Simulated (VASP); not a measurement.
# BeH2 (P4/mmm) in VASP: further runs

BeH2 is run at these levels: PBE; tasks: single point.

All numbers are computed with VASP 6.6.1; they aren't measurements. Logs are shortened: lines on timing, memory, paths and dates and some standing lists are left out, and cuts for length are marked.

## (1) The cell of the first run

The structure is tetragonal, space group P4/mmm (No. 123). Conventional cell: a = 2.125 Å, b = 2.125 Å, c = 4.740 Å, α = 90.00°, β = 90.00°, γ = 90.00°. Be (site symmetry 4/mmm) has 8 H at 1.80 Å and 4 Be at 2.12 Å within 2.4 Å. Within 2.4 Å of H (site symmetry 4mm) lie 4 Be at 1.80 Å and 5 H at 1.98 to 2.12 Å.

## (2) Single point, PBE

Contents of INCAR:

```
  PREC = Accurate
  ENCUT = 600
  EDIFF = 1E-6
  ISMEAR = 0
  SIGMA = 0.15
  LREAL = False
  LASPH = True
  NELM = 120
  ALGO = Normal
  ISIF = 2
  LWAVE = False
  LCHARG = True
  GGA = PE
  LELF = True
  LVHAR = True
  NBANDS = 9
  GGA_COMPAT = False
```

Contents of KPOINTS:

```
regular mesh
0
Gamma
  6 6 3
```

Contents of POSCAR:

```
BeH2
1.0
    2.1247299412      0.0000000000      0.0000000000
    0.0000000000      2.1247299412      0.0000000000
    0.0000000000      0.0000000000      4.7398066422
Be H
1 2
Direct
    0.0000000000      0.0000000000      0.0000000000
    0.5000000000      0.5000000000      0.2090711050
    0.5000000000      0.5000000000      0.7909288950
```

Potentials or basis: VASP PAW PBE potentials, release 64 (Be, H).

Command:

```console
cat potpaw_PBE.64/Be/POTCAR potpaw_PBE.64/H/POTCAR > POTCAR
mpirun -np 1 vasp_std > vasp.out
```

OUTCAR:

```text
PREC = Accurate
   ENCUT = 600
   EDIFF = 1E-6
   ISMEAR = 0
   LREAL = False
   LASPH = True
   NELM = 120
   ISIF = 2
   GGA = PE

 ion  position               nearest neighbor table
   1  0.000  0.000  0.000-
   2  0.500  0.500  0.209-
   3  0.500  0.500  0.791-

  LATTYP: Found a simple tetragonal cell.
 ALAT       =     2.1247299412
 C/A-ratio  =     2.2307807455

  Lattice vectors:

 A1 = (   2.1247299412,   0.0000000000,   0.0000000000)
 A2 = (   0.0000000000,   2.1247299412,   0.0000000000)
 A3 = (   0.0000000000,   0.0000000000,   4.7398066422)

Analysis of symmetry for initial positions (statically):
=====================================================================
 Subroutine PRICEL returns:
 Original cell was already a primitive cell.

 Routine SETGRP: Setting up the symmetry group for a
 simple tetragonal supercell.

 Subroutine GETGRP returns: Found 16 space group operations
 (whereof 16 operations were pure point group operations)
 out of a pool of 16 trial point group operations.

The static configuration has the point symmetry D_4h.

Analysis of symmetry for dynamics (positions and initial velocities):
=====================================================================
 Subroutine PRICEL returns:
 Original cell was already a primitive cell.

 Routine SETGRP: Setting up the symmetry group for a
 simple tetragonal supercell.

 Subroutine GETGRP returns: Found 16 space group operations
 (whereof 16 operations were pure point group operations)
 out of a pool of 16 trial point group operations.

The dynamic configuration has the point symmetry D_4h.

 Subroutine INISYM returns: Found 16 space group operations
 (whereof 16 operations are pure point group operations),
 and found     1 'primitive' translations

----------------------------------------------------------------------------------------

                                     Primitive cell

  volume of cell :      21.3977

  direct lattice vectors                    reciprocal lattice vectors
     2.124729941  0.000000000  0.000000000     0.470648048  0.000000000  0.000000000
     0.000000000  2.124729941  0.000000000     0.000000000  0.470648048  0.000000000
     0.000000000  0.000000000  4.739806642     0.000000000  0.000000000  0.210979071

  length of vectors
     2.124729941  2.124729941  4.739806642     0.470648048  0.470648048  0.210979071

  position of ions in fractional coordinates (direct lattice)
     0.000000000  0.000000000  0.000000000
     0.500000000  0.500000000  0.209071105
     0.500000000  0.500000000  0.790928895

  ion indices of the primitive-cell ions
   primitive index   ion index
                 1           1
                 2           2
                 3           3

----------------------------------------------------------------------------------------

 KPOINTS: regular mesh

Automatic generation of k-mesh.
 Grid dimensions read from file:
 generate k-points for:    6    6    3

 Generating k-lattice:

  Cartesian coordinates                     Fractional coordinates (reciprocal lattice)
     0.078441341  0.000000000  0.000000000     0.166666667  0.000000000  0.000000000
     0.000000000  0.078441341  0.000000000     0.000000000  0.166666667  0.000000000
     0.000000000  0.000000000  0.070326357     0.000000000  0.000000000  0.333333333

  Length of vectors
     0.078441341  0.078441341  0.070326357

  Shift w.r.t. Gamma in fractional coordinates (k-lattice)
     0.000000000  0.000000000  0.000000000

 Subroutine IBZKPT returns following result:
 ===========================================

 Found     20 irreducible k-points:

 Following reciprocal coordinates:
            Coordinates               Weight
  0.000000  0.000000  0.000000      1.000000
  0.166667  0.000000  0.000000      4.000000
  0.333333  0.000000  0.000000      4.000000
  0.500000  0.000000  0.000000      2.000000
  0.166667  0.166667  0.000000      4.000000
  0.333333  0.166667  0.000000      8.000000
[... 12 lines left out ...]
  0.500000  0.333333  0.333333      8.000000
  0.500000  0.500000  0.333333      2.000000
   k-points           NKPTS =     20   k-points in BZ     NKDIM =     20   number of bands    NBANDS=      9
   number of dos      NEDOS =    301   number of ions     NIONS =      3
   total plane-waves  NPLWV =  12960
   dimension x,y,z NGX =    18 NGY =   18 NGZ =   40
   dimension x,y,z NGXF=    36 NGYF=   36 NGZF=   80
   ions per type =               1   2
   NGX,Y,Z   is equivalent  to a cutoff of  14.08, 14.08, 14.03 a.u.
   NGXF,Y,Z  is equivalent  to a cutoff of  28.17, 28.17, 28.06 a.u.
 SYSTEM =  unknown system
   PREC   = accura    normal or accurate (medium, high low for compatibility)
   ISTART =      0    job   : 0-new  1-cont  2-samecut
   ICHARG =      2    charge: 1-file 2-atom 10-const
   ISPIN  =      1    spin polarized calculation?
   LNONCOLLINEAR =      F non collinear calculations
   LSORBIT =      F    spin-orbit coupling
   LASPH  =      T    aspherical Exc in radial PAW
   ENCUT  =  600.0 eV  44.10 Ry    6.64 a.u.   4.24  4.24  9.47*2*pi/ulx,y,z
   NELM   =    120;   NELMIN=  2; NELMDL= -5     # of ELM steps
   EDIFF  = 0.1E-05   stopping-criterion for ELM
   LREAL  =      F    real-space projection
   EDIFFG = 0.1E-04   stopping-criterion for IOM
   NSW    =      0    number of steps for IOM
   IBRION =     -1    ionic relax: 0-MD 1-quasi-New 2-CG
   NFREE  =      0    steps in history (QN), initial steepest desc. (CG)
   ISIF   =      2    stress and relaxation
   ISYM   =      2    0-nonsym 1-usesym 2-fastsym
   POTIM  = 0.5000    time-step for ionic-motion
   TEBEG  =    0.0;   TEEND  =   0.0 temperature during run
   PSTRESS=    0.0 pullay stress
   NELECT =       4.0000    total number of electrons
   NUPDOWN=      -1.0000    fix difference up-down
   EMIN   =  10.00;   EMAX   =-10.00  energy-range for DOS
   EFERMI =   0.00;   METHOD = LEGACY
   ISMEAR =     0;   SIGMA  =   0.15  broadening in eV -4-tet -1-fermi 0-gaus
   EFERMI_NEDOS =   21; number of points for ismear=-14 and -15
   IALGO  =     38    algorithm
   IMIX   =      4    mixing-type and parameters
     AMIX     =   0.40;   BMIX     =  1.00
     AMIX_MAG =   1.60;   BMIX_MAG =  1.00
  volume/ion in A,a.u.               =       7.13        48.13
  Fermi-wavevector in a.u.,A,eV,Ry     =   0.936064  1.768904 11.921635  0.876215
  Thomas-Fermi vector in A             =   2.063035
   LORBIT       =      0    0 simple, 1 ext, 2 COOP (PROOUT), +10 PAW based schemes
   GGA     = PE    functional components
   LHFCALC =     F    Hartree Fock is set to
   AEXX    =    0.0000 exact exchange contribution
   IVDW    =     0    specifies the selected vdW correction
   LEPSILON=     F    determine dielectric tensor
   LRPA    =     F    only Hartree local field effects (RPA)
 non-spin polarized calculation
 Gauss-broadening in eV      SIGMA  =   0.15
  energy-cutoff  :      600.00
  volume of cell :       21.40
 maximum number of plane-waves:       727
 NGX is ok and might be reduce to    18
   NGX =  9   NGY =  9   NGZ = 19

 number of electron       3.9999999 magnetization

 Free energy of the ion-electron system (eV)
  ---------------------------------------------------
  ext. energy  EPLUGINS =         0.00000000
  ---------------------------------------------------
  free energy    TOTEN  =        -8.57278663 eV

  energy without entropy =       -8.56638102  energy(sigma->0) =       -8.56958382

 E-fermi :   1.9964     XC(G=0):  -8.4541

 val. band max:        1.9585728182   @ k =   0.5000   0.1667   0.3333
 cond. band min:       2.4949982797   @ k =   0.5000   0.3333   0.0000
 fundamental gap:      0.5364254615
 Fermi energy:         1.9963660196

 k-point     1 :       0.0000    0.0000    0.0000
  band No.  band energies     occupation
      1      -9.9441      2.00000
      2      -5.2370      2.00000
      3       3.4946      0.00000
      4      16.1219      0.00000
      5      16.1219      0.00000
      6      16.4502      0.00000
      7      17.5408      0.00000
      8      21.9739      0.00000
      9      22.6453      0.00000

 k-point     2 :       0.1667    0.0000    0.0000
  band No.  band energies     occupation
      1      -9.2676      2.00000
      2      -4.3770      2.00000
      3       4.2183      0.00000
      4      10.6820      0.00000
      5      15.0711      0.00000
      6      16.8639      0.00000
      7      17.4443      0.00000
      8      20.1488      0.00000
      9      23.0362      0.00000

 k-point     3 :       0.3333    0.0000    0.0000
  band No.  band energies     occupation
      1      -7.4377      2.00000
      2      -1.8842      2.00000
      3       4.2572      0.00000
      4       6.7010      0.00000
      5       9.2348      0.00000
      6      15.5982      0.00000
      7      18.8315      0.00000
      8      21.3710      0.00000
      9      21.7412      0.00000

 k-point     4 :       0.5000    0.0000    0.0000
  band No.  band energies     occupation
      1      -5.9366      2.00000
      2       0.8246      2.00000
      3       1.4645      2.00000
      4       5.0248      0.00000
      5       8.6254      0.00000
      6      13.0208      0.00000
      7      20.3537      0.00000
      8      20.3732      0.00000
      9      24.9153      0.00000

 k-point     5 :       0.1667    0.1667    0.0000
  band No.  band energies     occupation
      1      -8.5710      2.00000
      2      -3.5231      2.00000
      3       4.9833      0.00000
      4       9.8857      0.00000
      5      12.7420      0.00000
      6      14.3796      0.00000
      7      18.2383      0.00000
      8      20.8573      0.00000
      9      22.6827      0.00000

 k-point     6 :       0.3333    0.1667    0.0000
  band No.  band energies     occupation
      1      -6.6690      2.00000
      2      -1.0577      2.00000
      3       4.6988      0.00000
      4       7.2497      0.00000
      5       9.8599      0.00000
      6      12.7686      0.00000
      7      18.4472      0.00000
      8      20.4640      0.00000
      9      21.7769      0.00000
[... 121 lines left out ...]
 k-point    17 :       0.5000    0.1667    0.3333
  band No.  band energies     occupation
      1      -4.9702      2.00000
      2       1.0575      2.00000
      3       1.9586      1.27840
      4       5.3260      0.00000
      5      10.4364      0.00000
      6      14.8982      0.00000
      7      17.1069      0.00000
      8      17.9279      0.00000
      9      21.1408      0.00000

 k-point    18 :       0.3333    0.3333    0.3333
  band No.  band energies     occupation
      1      -4.3986      2.00000
      2       0.7498      2.00000
      3       4.6850      0.00000
      4       8.1414      0.00000
      5      10.0624      0.00000
      6      11.5292      0.00000
      7      16.0621      0.00000
      8      16.2408      0.00000
      9      20.1198      0.00000

 k-point    19 :       0.5000    0.3333    0.3333
  band No.  band energies     occupation
      1      -2.3794      2.00000
      2       2.5763      0.00000
      3       3.0917      0.00000
      4       7.4216      0.00000
      5       7.9152      0.00000
      6      13.4596      0.00000
      7      16.2470      0.00000
      8      17.7923      0.00000
      9      18.0315      0.00000

 k-point    20 :       0.5000    0.5000    0.3333
  band No.  band energies     occupation
      1       1.0458      2.00000
      2       2.9053      0.00000
      3       2.9053      0.00000
      4       4.7042      0.00000
      5      10.9744      0.00000
      6      12.6393      0.00000
      7      14.2172      0.00000
      8      14.2172      0.00000
      9      19.4531      0.00000

------------------------ aborting loop because EDIFF is reached ----------------------------------------

  FORCE on cell =-STRESS in cart. coord.  units (eV):
  Direction    XX          YY          ZZ          XY          YZ          ZX
  --------------------------------------------------------------------------------------
  -------------------------------------------------------------------------------------
  Total       -0.0177372     -0.0177372      0.0241411      0.0000000      0.0000000      0.0000000
  in kB       -1.3280903     -1.3280903      1.8075855      0.0000000      0.0000000      0.0000000
  external PRESSURE =      -0.2828650 kB  Pullay stress =       0.0000000 kB

 VOLUME and BASIS-vectors are now :
 -----------------------------------------------------------------------------
  energy-cutoff  :      600.00
  volume of cell :       21.40
      direct lattice vectors                 reciprocal lattice vectors
     2.124729941  0.000000000  0.000000000     0.470648048  0.000000000  0.000000000
     0.000000000  2.124729941  0.000000000     0.000000000  0.470648048  0.000000000
     0.000000000  0.000000000  4.739806642     0.000000000  0.000000000  0.210979071

 POSITION                                       TOTAL-FORCE (eV/Angst)
 -----------------------------------------------------------------------------------
      0.00000      0.00000      0.00000         0.000000     -0.000000      0.000000
      1.06236      1.06236      0.99096         0.000000     -0.000000      0.000066
      1.06236      1.06236      3.74885        -0.000000      0.000000     -0.000066
 -----------------------------------------------------------------------------------
    total drift:                                0.000000      0.000000     -0.000000

  FREE ENERGIE OF THE ION-ELECTRON SYSTEM (eV)
  ---------------------------------------------------
  free  energy   TOTEN  =        -8.5727866258 eV

  energy  without entropy=       -8.5663810206  energy(sigma->0) =       -8.56958382
```

Run time: 8.9 s. Hardware: 1 thread of Intel Xeon 8259CL, shared host; peak memory 0.13 GiB.

Results:

| Item | Value |
| --- | --- |
| Free energy | -8.5728 eV |
| Pressure | 0.0 GPa |
| Band gap on the k mesh | zero (band 2 reaches 2.91 eV, above the bottom of band 3 at 1.46 eV) |

Levels at points of the mesh, in eV from the Fermi level:
```csv
k point,band 1,band 2,band 3,band 4,band 5,band 6,band 7
"(0.00, 0.00, 0.00)",-11.94,-7.23,1.50,14.13,14.13,14.45,15.54
"(0.50, 0.00, 0.00)",-7.93,-1.17,-0.53,3.03,6.63,11.02,18.36
"(0.50, 0.50, 0.00)",-1.09,0.87,0.87,3.07,9.32,10.21,13.32
```

Caveat: the k points lie up to 0.49 Å⁻¹ apart.

## (3) Single point, PBE

This run uses another cell than the first one, of 5.35 Å³/atom, 0.750 times its volume.

Contents of INCAR:

```
SYSTEM = BeH2
  PREC = Accurate
  ENCUT = 600
  EDIFF = 1E-6
  ISMEAR = 0
  SIGMA = 0.15
  LREAL = .False.
  LASPH = .True.
  NELM = 120
  ALGO = Normal
  ISIF = 2
  LWAVE = .False.
  LCHARG = .False.
  GGA = PE
  NBANDS = 9
  GGA_COMPAT = .False.
```

Contents of KPOINTS:

```
Automatic mesh
0
Gamma
  4 4 7
  0 0 0
```

Contents of POSCAR:

```
BeH2
1.0
    2.7243863290      0.0000000000      0.0000000000
    0.0000000000      2.7243863290      0.0000000000
    0.0000000000      0.0000000000      2.1619730241
Be H
1 2
Direct
    0.0000000000      0.0000000000      0.0000000000
    0.0000000000      0.5000000000      0.5000000000
    0.5000000000      0.0000000000      0.5000000000
```

Potentials or basis: VASP PAW PBE potentials, release 64 (Be, H).

Command:

```console
cat potpaw_PBE.64/Be/POTCAR potpaw_PBE.64/H/POTCAR > POTCAR
mpirun -np 1 vasp_std > vasp.out
```

Wall time 6.8 s (1 thread of Intel Xeon 8259CL, shared host); peak memory 0.12 GiB.

It converged, with:

| Quantity | Value |
| --- | --- |
| Free energy | -9.1691 eV |
| Pressure | -0.1 GPa |
| Band gap on the k mesh | zero (band 2 reaches 6.78 eV, above the bottom of band 3 at 3.11 eV) |

Levels at points of the mesh, in eV from the Fermi level:
```
           k point  band 1  band 2  band 3  band 4  band 5  band 6
(0.00, 0.00, 0.00)  -13.26    0.32    4.47    4.47   12.07   13.49
(0.50, 0.00, 0.00)   -9.11   -9.07    6.54   10.17   12.26   14.76
(0.50, 0.50, 0.00)   -7.26   -7.26   -1.43    2.04   16.59   18.18
```

Caveat: the k points lie up to 0.58 Å⁻¹ apart.
